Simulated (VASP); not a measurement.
InBi, 2 atoms in the cell. The structure is cubic, space group F-43m (No. 216). The conventional cell has a = 6.767 Å, b = 6.767 Å, c = 6.767 Å, α = 90.00°, β = 90.00°, γ = 90.00°. In (site symmetry -43m) has 4 Bi at 2.93 Å within 3.9 Å. Within 3.9 Å of Bi (site symmetry -43m) lie 4 In at 2.93 Å. 

| Quantity | Value |
| --- | --- |
| Program | VASP 6.6.1 |
| Task | electric field gradients |
| Functional | PBEsol |
| Potentials or basis | VASP PAW PBE potentials, release 64 (In_d, Bi_d) |
| Cutoff | 400 eV |
| k mesh | 3 × 3 × 3 |
| Occupations | fermi-dirac, width 0.05 eV |
| Spin | no spin polarisation |
| Dipole correction | no |
| Further INCAR settings | ALGO = Normal; EDIFF = 1e-08; NBANDS = 21 |

Potentials or basis: VASP PAW PBE potentials, release 64 (In_d, Bi_d).

Run with:

```bash
$ cat potpaw_PBE.64/In_d/POTCAR potpaw_PBE.64/Bi_d/POTCAR > POTCAR
$ mpirun -np 1 vasp_std > vasp.out
```

Hardware: 1 thread of Intel Xeon 8481C (shared host).

Problem. How long does it take, and how much memory?

Solution. Wall time 6.9 s on 1 thread of Intel Xeon 8481C, with other jobs on the host, peak memory 0.17 GiB. Counts: scf iterations 14, k points 4.
